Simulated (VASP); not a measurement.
# TaN (Fm-3m) in VASP: relaxation of cell and atoms with LDA

Aim: the relaxation of cell and atoms of TaN with LDA.

Program: VASP 6.6.1. These are calculated values, not measurements. Logs are shortened: lines on timing, memory, paths and dates and some standing lists are left out, and cuts for length are marked.

## 1. The cell of the first run

Symmetry: Fm-3m, No. 225, cubic system. Conventional cell: a = 4.350 Å, b = 4.350 Å, c = 4.350 Å, α = 90.00°, β = 90.00°, γ = 90.00°. Within 2.9 Å of Ta (site symmetry m-3m) lie 6 N at 2.17 Å. N (site symmetry m-3m) has 6 Ta at 2.17 Å within 2.9 Å.

## 2. Relaxation of cell and atoms, LDA

Input file INCAR:

```
ALGO = Normal ; EDIFF = 1E-7
EDIFFG = -0.002 ; ENCUT = 600
GGA = CA ; GGA_COMPAT = False
IBRION = 2 ; ISIF = 3
ISMEAR = 0 ; LASPH = True
LCHARG = False ; LREAL = False
LWAVE = False ; NELM = 120
NELMIN = 4 ; NSW = 100
PREC = Accurate ; SIGMA = 0.1
```

Input file KPOINTS:

```
k-points
0
Gamma
  16 16 16
```

Input file POSCAR:

```
TaN
1.0
    0.0000000000      2.1747615136      2.1747615136
    2.1747615136      0.0000000000      2.1747615136
    2.1747615136      2.1747615136      0.0000000000
Ta N
1 1
Direct
    0.0000000000      0.0000000000      0.0000000000
    0.5000000000      0.5000000000      0.5000000000
```

Potentials or basis: VASP PAW LDA potentials, release 64 (Ta_pv, N).

On the command line:

```sh
> cat potpaw_LDA.64/Ta_pv/POTCAR potpaw_LDA.64/N/POTCAR > POTCAR
> mpirun -np 1 vasp_std > vasp.out
```

OUTCAR:

```text
EDIFF = 1E-7
   EDIFFG = -0.002
   ENCUT = 600
   GGA = CA
   IBRION = 2
   ISIF = 3
   ISMEAR = 0
   LASPH = True
   LREAL = False
   NELM = 120
   NELMIN = 4
   NSW = 100
   PREC = Accurate

 ion  position               nearest neighbor table
   1  0.000  0.000  0.000-   2 2.17   2 2.17   2 2.17   2 2.17   2 2.17   2 2.17
   2  0.500  0.500  0.500-   1 2.17   1 2.17   1 2.17   1 2.17   1 2.17   1 2.17

  LATTYP: Found a face centered cubic cell.
 ALAT       =     4.3495230272

  Lattice vectors:

 A1 = (   0.0000000000,   2.1747615136,   2.1747615136)
 A2 = (   2.1747615136,   0.0000000000,   2.1747615136)
 A3 = (   2.1747615136,   2.1747615136,   0.0000000000)

Analysis of symmetry for initial positions (statically):
=====================================================================
 Subroutine PRICEL returns:
 Original cell was already a primitive cell.

 Routine SETGRP: Setting up the symmetry group for a
 face centered cubic supercell.

 Subroutine GETGRP returns: Found 48 space group operations
 (whereof 48 operations were pure point group operations)
 out of a pool of 48 trial point group operations.

The static configuration has the point symmetry O_h .

Analysis of symmetry for dynamics (positions and initial velocities):
=====================================================================
 Subroutine PRICEL returns:
 Original cell was already a primitive cell.

 Routine SETGRP: Setting up the symmetry group for a
 face centered cubic supercell.

 Subroutine GETGRP returns: Found 48 space group operations
 (whereof 48 operations were pure point group operations)
 out of a pool of 48 trial point group operations.

The dynamic configuration has the point symmetry O_h .

 Subroutine INISYM returns: Found 48 space group operations
 (whereof 48 operations are pure point group operations),
 and found     1 'primitive' translations

----------------------------------------------------------------------------------------

                                     Primitive cell

  volume of cell :      20.5715

  direct lattice vectors                    reciprocal lattice vectors
     0.000000000  2.174761514  2.174761514    -0.229910267  0.229910267  0.229910267
     2.174761514  0.000000000  2.174761514     0.229910267 -0.229910267  0.229910267
     2.174761514  2.174761514  0.000000000     0.229910267  0.229910267 -0.229910267

  length of vectors
     3.075577227  3.075577227  3.075577227     0.398216263  0.398216263  0.398216263

  position of ions in fractional coordinates (direct lattice)
     0.000000000  0.000000000  0.000000000
     0.500000000  0.500000000  0.500000000

  ion indices of the primitive-cell ions
   primitive index   ion index
                 1           1
                 2           2

----------------------------------------------------------------------------------------

 KPOINTS: k-points

Automatic generation of k-mesh.
 Grid dimensions read from file:
 generate k-points for:   16   16   16

 Generating k-lattice:

  Cartesian coordinates                     Fractional coordinates (reciprocal lattice)
    -0.014369392  0.014369392  0.014369392     0.062500000  0.000000000  0.000000000
     0.014369392 -0.014369392  0.014369392     0.000000000  0.062500000  0.000000000
     0.014369392  0.014369392 -0.014369392     0.000000000  0.000000000  0.062500000

  Length of vectors
     0.024888516  0.024888516  0.024888516

  Shift w.r.t. Gamma in fractional coordinates (k-lattice)
     0.000000000  0.000000000  0.000000000

 Subroutine IBZKPT returns following result:
 ===========================================

 Found    145 irreducible k-points:

 Following reciprocal coordinates:
            Coordinates               Weight
  0.000000  0.000000  0.000000      1.000000
  0.062500  0.000000  0.000000      8.000000
  0.125000  0.000000  0.000000      8.000000
  0.187500  0.000000  0.000000      8.000000
  0.250000  0.000000  0.000000      8.000000
  0.312500  0.000000  0.000000      8.000000
[... 16 lines left out ...]
 -0.125000  0.062500  0.000000     24.000000
 -0.062500  0.062500  0.000000     12.000000
 [... further k-points ...]
   k-points           NKPTS =    145   k-points in BZ     NKDIM =    145   number of bands    NBANDS=     12
   number of dos      NEDOS =    301   number of ions     NIONS =      2
   total plane-waves  NPLWV =  21952
   dimension x,y,z NGX =    28 NGY =   28 NGZ =   28
   dimension x,y,z NGXF=    56 NGYF=   56 NGZF=   56
   ions per type =               1   1
   NGX,Y,Z   is equivalent  to a cutoff of  15.14, 15.14, 15.14 a.u.
   NGXF,Y,Z  is equivalent  to a cutoff of  30.27, 30.27, 30.27 a.u.
 SYSTEM =  unknown system
   PREC   = accura    normal or accurate (medium, high low for compatibility)
   ISTART =      0    job   : 0-new  1-cont  2-samecut
   ICHARG =      2    charge: 1-file 2-atom 10-const
   ISPIN  =      1    spin polarized calculation?
   LNONCOLLINEAR =      F non collinear calculations
   LSORBIT =      F    spin-orbit coupling
   LASPH  =      T    aspherical Exc in radial PAW
   ENCUT  =  600.0 eV  44.10 Ry    6.64 a.u.   6.14  6.14  6.14*2*pi/ulx,y,z
   NELM   =    120;   NELMIN=  4; NELMDL= -5     # of ELM steps
   EDIFF  = 0.1E-06   stopping-criterion for ELM
   LREAL  =      F    real-space projection
   EDIFFG = -.2E-02   stopping-criterion for IOM
   NSW    =    100    number of steps for IOM
   IBRION =      2    ionic relax: 0-MD 1-quasi-New 2-CG
   NFREE  =      1    steps in history (QN), initial steepest desc. (CG)
   ISIF   =      3    stress and relaxation
   ISYM   =      2    0-nonsym 1-usesym 2-fastsym
   POTIM  = 0.5000    time-step for ionic-motion
   TEBEG  =    0.0;   TEEND  =   0.0 temperature during run
   PSTRESS=    0.0 pullay stress
   NELECT =      16.0000    total number of electrons
   NUPDOWN=      -1.0000    fix difference up-down
   EMIN   =  10.00;   EMAX   =-10.00  energy-range for DOS
   EFERMI =   0.00;   METHOD = LEGACY
   ISMEAR =     0;   SIGMA  =   0.10  broadening in eV -4-tet -1-fermi 0-gaus
   EFERMI_NEDOS =   21; number of points for ismear=-14 and -15
   IALGO  =     38    algorithm
   IMIX   =      4    mixing-type and parameters
     AMIX     =   0.40;   BMIX     =  1.00
     AMIX_MAG =   1.60;   BMIX_MAG =  1.00
  volume/ion in A,a.u.               =      10.29        69.41
  Fermi-wavevector in a.u.,A,eV,Ry     =   1.505543  2.845064 30.839781  2.266660
  Thomas-Fermi vector in A             =   2.616378
   LORBIT       =      0    0 simple, 1 ext, 2 COOP (PROOUT), +10 PAW based schemes
   GGA     = CA    functional components
   LHFCALC =     F    Hartree Fock is set to
   AEXX    =    0.0000 exact exchange contribution
   IVDW    =     0    specifies the selected vdW correction
   LEPSILON=     F    determine dielectric tensor
   LRPA    =     F    only Hartree local field effects (RPA)
 conjugate gradient relaxation of ions
 non-spin polarized calculation
 Gauss-broadening in eV      SIGMA  =   0.10
  energy-cutoff  :      600.00
  volume of cell :       20.57
 maximum number of plane-waves:       701
 NGX is ok and might be reduce to    28

--------------------------------------- Ionic step        1  -------------------------------------------

 number of electron      16.0000001 magnetization

 Free energy of the ion-electron system (eV)
  ---------------------------------------------------
  ext. energy  EPLUGINS =         0.00000000
  ---------------------------------------------------
  free energy    TOTEN  =       -24.14838547 eV

  energy without entropy =      -24.14287065  energy(sigma->0) =      -24.14562806

------------------------ aborting loop because EDIFF is reached ----------------------------------------

  FORCE on cell =-STRESS in cart. coord.  units (eV):
  Direction    XX          YY          ZZ          XY          YZ          ZX
  --------------------------------------------------------------------------------------
  -------------------------------------------------------------------------------------
  Total        0.2222343      0.2222343      0.2222343     -0.0000000      0.0000000     -0.0000000
  in kB       17.3083938     17.3083938     17.3083938     -0.0000000      0.0000000     -0.0000000
  external PRESSURE =      17.3083938 kB  Pullay stress =       0.0000000 kB

 VOLUME and BASIS-vectors are now :
 -----------------------------------------------------------------------------
  energy-cutoff  :      600.00
  volume of cell :       20.57
      direct lattice vectors                 reciprocal lattice vectors
     0.000000000  2.174761514  2.174761514    -0.229910267  0.229910267  0.229910267
     2.174761514  0.000000000  2.174761514     0.229910267 -0.229910267  0.229910267
     2.174761514  2.174761514  0.000000000     0.229910267  0.229910267 -0.229910267
[... 37 lines left out ...]
 POSITION                                       TOTAL-FORCE (eV/Angst)
 -----------------------------------------------------------------------------------
      2.18642      0.00000      2.18642        -0.000000      0.000000     -0.000000
      2.18642      2.18642      2.18642         0.000000     -0.000000      0.000000
 -----------------------------------------------------------------------------------
    total drift:                                0.000000      0.000000      0.000000

  FREE ENERGIE OF THE ION-ELECTRON SYSTEM (eV)
  ---------------------------------------------------
  free  energy   TOTEN  =       -24.1457526091 eV

  energy  without entropy=      -24.1401471751  energy(sigma->0) =      -24.14294989

--------------------------------------- Ionic step        3  -------------------------------------------

 number of electron      16.0000001 magnetization

 Free energy of the ion-electron system (eV)
  ---------------------------------------------------
  ext. energy  EPLUGINS =         0.00000000
  ---------------------------------------------------
  free energy    TOTEN  =       -24.14889493 eV

  energy without entropy =      -24.14335409  energy(sigma->0) =      -24.14612451

 E-fermi :   9.7196     XC(G=0): -13.8166

 val. band max:        9.7079352498   @ k =  -0.3125   0.3750   0.1875
 cond. band min:       9.7263967314   @ k =  -0.3125   0.3125   0.1250
 fundamental gap:      0.0184614817
 Fermi energy:         9.7196234086

 k-point     1 :       0.0000    0.0000    0.0000
  band No.  band energies     occupation
      1     -25.7766      2.00000
      2     -25.7766      2.00000
      3     -25.7766      2.00000
      4      -9.1135      2.00000
      5       5.8789      2.00000
      6       5.8789      2.00000
      7       5.8789      2.00000
      8       7.5158      2.00000
      9       7.5158      2.00000
     10       7.5158      2.00000
     11       9.7323      0.85781
     12       9.7323      0.85780

 k-point     2 :       0.0625    0.0000    0.0000
  band No.  band energies     occupation
      1     -25.8169      2.00000
      2     -25.7802      2.00000
      3     -25.7802      2.00000
      4      -9.0107      2.00000
      5       5.3556      2.00000
      6       5.5134      2.00000
      7       5.5134      2.00000
      8       7.6816      2.00000
      9       7.6816      2.00000
     10       7.7656      2.00000
     11      10.1496      0.00000
     12      10.1496      0.00000
[... 316 lines left out ...]
 k-point    24 :      -0.0625    0.0625    0.0000
  band No.  band energies     occupation
      1     -25.8725      2.00000
      2     -25.8018      2.00000
      3     -25.7788      2.00000
      4      -8.8452      2.00000
      5       4.6444      2.00000
      6       4.9340      2.00000
      7       5.2982      2.00000
      8       7.6963      2.00000
      9       7.9438      2.00000
     10       8.2554      2.00000
     11      10.2054      0.00000
     12      11.0836      0.00000

 [... further k-points ...]
[... 5 lines left out ...]
  --------------------------------------------------------------------------------------
  -------------------------------------------------------------------------------------
  Total       -0.0004770     -0.0004770     -0.0004770     -0.0000000      0.0000000      0.0000000
  in kB       -0.0369832     -0.0369832     -0.0369832     -0.0000000      0.0000000      0.0000000
  external PRESSURE =      -0.0369832 kB  Pullay stress =       0.0000000 kB

 VOLUME and BASIS-vectors are now :
 -----------------------------------------------------------------------------
  energy-cutoff  :      600.00
  volume of cell :       20.67
      direct lattice vectors                 reciprocal lattice vectors
    -0.000000000  2.178107805  2.178107805    -0.229557049  0.229557049  0.229557049
     2.178107805  0.000000000  2.178107805     0.229557049 -0.229557049  0.229557049
     2.178107805  2.178107805  0.000000000     0.229557049  0.229557049 -0.229557049

 POSITION                                       TOTAL-FORCE (eV/Angst)
 -----------------------------------------------------------------------------------
      0.00000      0.00000      0.00000         0.000000      0.000000      0.000000
      2.17811      2.17811      2.17811         0.000000     -0.000000     -0.000000
 -----------------------------------------------------------------------------------
    total drift:                                0.000000      0.000000      0.000000

  FREE ENERGIE OF THE ION-ELECTRON SYSTEM (eV)
  ---------------------------------------------------
  free  energy   TOTEN  =       -24.1488949296 eV

  energy  without entropy=      -24.1433540897  energy(sigma->0) =      -24.14612451

 reached required accuracy - stopping structural energy minimisation
```

Run time: 1.7 min. Hardware: 1 thread of Intel Xeon (Emerald Rapids), shared host; peak memory 0.19 GiB.

What came out:

- Free energy: -24.1489 eV
- Relaxed volume: 10.33 Å³/atom
- Relaxed cell: a = 3.080 Å, b = 3.080 Å, c = 3.080 Å, α = 60.00°, β = 60.00°, γ = 60.00°
- Space group after relaxing (to 0.1 Å): Fm-3m (No. 225)
- Energy gained by relaxing: 0.3 meV/atom
- Ionic steps: 3
- Pressure after relaxing: 0.0 GPa
- Band gap on the k mesh: zero (bands 8 and 9 overlap by 4.18 eV)

Step by step:
```csv
step,energy change (eV),largest force (eV/Å),pressure (GPa),volume (Å³)
1,0.0000,0.0000,1.73,20.57
2,0.0026,0.0000,-4.20,20.90
3,-0.0005,0.0000,0.00,20.67
```

Final structure:
```
CELL_PARAMETERS angstrom
0.00000 2.17811 2.17811
2.17811 0.00000 2.17811
2.17811 2.17811 0.00000
ATOMIC_POSITIONS crystal
Ta 0.00000 0.00000 0.00000
N 0.50000 0.50000 0.50000
```

Caveat: the highest band is partly filled, so the run has too few bands; spin-orbit coupling is left out, which moves the levels of the heavy elements.
